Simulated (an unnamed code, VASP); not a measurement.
# In2O3 in VASP and in the unnamed code

The input INCAR:

```
ALGO     = Normal         # electronic algorithm
EDIFF    = 1E-6           # SCF threshold, eV
EDIFFG   = -0.003         # ionic threshold
ENCUT    = 600            # plane-wave cutoff, eV
GGA      = PS             # functional
IBRION   = 2              # ionic algorithm
ISIF     = 3              # what is computed and relaxed
ISMEAR   = 0              # smearing method
LASPH    = T              # aspherical terms in the spheres
LCHARG   = F              # write CHGCAR
LREAL    = Auto         
LUSENCCL = F            
LWAVE    = F              # write WAVECAR
NELM     = 100            # most SCF steps
NSW      = 100            # ionic steps
PREC     = Accurate       # precision mode
SIGMA    = 0.01           # smearing width, eV
```

KPOINTS

```
k-points
0
Gamma
  2 2 2
```

File POSCAR:

```
In2O3
1.0
   -5.0585000000      5.0585000000      5.0585000000
    5.0585000000     -5.0585000000      5.0585000000
    5.0585000000      5.0585000000     -5.0585000000
In O
16 24
Direct
    0.5000000000      0.5000000000      0.5000000000
    0.5000000000      0.0000000000      0.0000000000
    0.0000000000      0.5000000000      0.0000000000
    0.0000000000      0.0000000000      0.5000000000
    0.2500000000      0.7163000000      0.4663000000
    0.7500000000      0.7837000000      0.0337000000
    0.4663000000      0.2500000000      0.7163000000
    0.0337000000      0.7500000000      0.7837000000
    0.7163000000      0.4663000000      0.2500000000
    0.7837000000      0.0337000000      0.7500000000
    0.7500000000      0.2837000000      0.5337000000
    0.2500000000      0.2163000000      0.9663000000
    0.5337000000      0.7500000000      0.2837000000
    0.9663000000      0.2500000000      0.2163000000
    0.2837000000      0.5337000000      0.7500000000
    0.2163000000      0.9663000000      0.2500000000
    0.5354000000      0.7708000000      0.5470000000
    0.7238000000      0.9884000000      0.9530000000
    0.9646000000      0.5116000000      0.2354000000
    0.7762000000      0.7292000000      0.2646000000
    0.5470000000      0.5354000000      0.7708000000
    0.9530000000      0.7238000000      0.9884000000
    0.2354000000      0.9646000000      0.5116000000
    0.2646000000      0.7762000000      0.7292000000
    0.7708000000      0.5470000000      0.5354000000
    0.9884000000      0.9530000000      0.7238000000
    0.5116000000      0.2354000000      0.9646000000
    0.7292000000      0.2646000000      0.7762000000
    0.4646000000      0.2292000000      0.4530000000
    0.2762000000      0.0116000000      0.0470000000
    0.0354000000      0.4884000000      0.7646000000
    0.2238000000      0.2708000000      0.7354000000
    0.4530000000      0.4646000000      0.2292000000
    0.0470000000      0.2762000000      0.0116000000
    0.7646000000      0.0354000000      0.4884000000
    0.7354000000      0.2238000000      0.2708000000
    0.2292000000      0.4530000000      0.4646000000
    0.0116000000      0.0470000000      0.2762000000
    0.4884000000      0.7646000000      0.0354000000
    0.2708000000      0.7354000000      0.2238000000
```

Input for the unnamed code:

```yaml
crystal:
  lattice:
    - [-5.0585, 5.0585, 5.0585]
    - [5.0585, -5.0585, 5.0585]
    - [5.0585, 5.0585, -5.0585]
  atoms:
    - { symbol: In, position: [0.5, 0.5, 0.5] }
    - { symbol: In, position: [0.5, 0.0, 0.0] }
    - { symbol: In, position: [0.0, 0.5, 0.0] }
    - { symbol: In, position: [0.0, 0.0, 0.5] }
    - { symbol: In, position: [0.25, 0.7163, 0.4663] }
    - { symbol: In, position: [0.75, 0.7837, 0.0337] }
    - { symbol: In, position: [0.4663, 0.25, 0.7163] }
    - { symbol: In, position: [0.0337, 0.75, 0.7837] }
    - { symbol: In, position: [0.7163, 0.4663, 0.25] }
    - { symbol: In, position: [0.7837, 0.0337, 0.75] }
    - { symbol: In, position: [0.75, 0.2837, 0.5337] }
    - { symbol: In, position: [0.25, 0.2163, 0.9663] }
    - { symbol: In, position: [0.5337, 0.75, 0.2837] }
    - { symbol: In, position: [0.9663, 0.25, 0.2163] }
    - { symbol: In, position: [0.2837, 0.5337, 0.75] }
    - { symbol: In, position: [0.2163, 0.9663, 0.25] }
    - { symbol: O, position: [0.5354, 0.7708, 0.547] }
    - { symbol: O, position: [0.7238, 0.9884, 0.953] }
    - { symbol: O, position: [0.9646, 0.5116, 0.2354] }
    - { symbol: O, position: [0.7762, 0.7292, 0.2646] }
    - { symbol: O, position: [0.547, 0.5354, 0.7708] }
    - { symbol: O, position: [0.953, 0.7238, 0.9884] }
    - { symbol: O, position: [0.2354, 0.9646, 0.5116] }
    - { symbol: O, position: [0.2646, 0.7762, 0.7292] }
    - { symbol: O, position: [0.7708, 0.547, 0.5354] }
    - { symbol: O, position: [0.9884, 0.953, 0.7238] }
    - { symbol: O, position: [0.5116, 0.2354, 0.9646] }
    - { symbol: O, position: [0.7292, 0.2646, 0.7762] }
    - { symbol: O, position: [0.4646, 0.2292, 0.453] }
    - { symbol: O, position: [0.2762, 0.0116, 0.047] }
    - { symbol: O, position: [0.0354, 0.4884, 0.7646] }
    - { symbol: O, position: [0.2238, 0.2708, 0.7354] }
    - { symbol: O, position: [0.453, 0.4646, 0.2292] }
    - { symbol: O, position: [0.047, 0.2762, 0.0116] }
    - { symbol: O, position: [0.7646, 0.0354, 0.4884] }
    - { symbol: O, position: [0.7354, 0.2238, 0.2708] }
    - { symbol: O, position: [0.2292, 0.453, 0.4646] }
    - { symbol: O, position: [0.0116, 0.047, 0.2762] }
    - { symbol: O, position: [0.4884, 0.7646, 0.0354] }
    - { symbol: O, position: [0.2708, 0.7354, 0.2238] }
scf:
  occupations: { method: fixed }
output:
  forces: true
  stress: true
  eigenvalues: true
  write_density: true
  write_potential: true
  elf: true
  volumetric_format: npy
kpoints:
  mp_grid: { grid: [2, 2, 2] }
hamiltonian:
  xc: pbesol
relax:
  f_tol: 0.003
  max_steps: 80
  cell: { stress_tol: 0.03 }
```

Alike in both runs: task relaxation of cell and atoms; functional PBEsol; k mesh 2 × 2 × 2; no spin polarisation.

```csv
,VASP,unnamed code
version,VASP 6.6.1,unnamed code
potentials or method,"VASP PAW PBE potentials, release 64 (In_d, O)","scalar-relativistic, plane waves, PAW"
plane-wave cutoff (eV),600,420
occupations,"gaussian, width 0.01 eV",fixed
valence electrons in the cell,352,352
```

VASP gave:

```
gap on the k mesh at the Fermi level, each at its own relaxed structure (eV)  : 1.02
relaxed volume (Å³/atom)                                                      : 13.14
relaxed length of the cell vector where the two differ most in proportion (Å) : 8.807
```

Problem. Which values does the unnamed code return?

Solution. gap on the k mesh at the Fermi level, each at its own relaxed structure (eV): 1.04; relaxed volume (Å³/atom): 13.11; relaxed length of the cell vector where the two differ most in proportion (Å): 8.800.

VASP's potentials were made for PBE, not for PBEsol.

The k mesh is coarse, so the values compare programs but aren't converged.

How long it took:

|  | VASP | unnamed code |
| --- | --- | --- |
| wall time | not given | 81 s |
| run on | 1 MPI rank | 4 threads |
| processor | Intel Xeon Platinum 8481C (Sapphire Rapids) | Intel Xeon Platinum 8259CL (Skylake/Cascade Lake) |
| GPUs | 1 NVIDIA H100 GPU | none |
| launch command | `mpirun -np 1 vasp_std > vasp.out` | `dft run input.yaml --threads 4 --pin off --max-ram 16384MiB --backend cpu --events-out ev --progress --plain --runs-dir out` |

Each run was timed once on a shared host, so it is rough. The unnamed code's time covers its whole relaxation, of 8 steps. The unnamed code was a development build. These times show the scale of the cost.
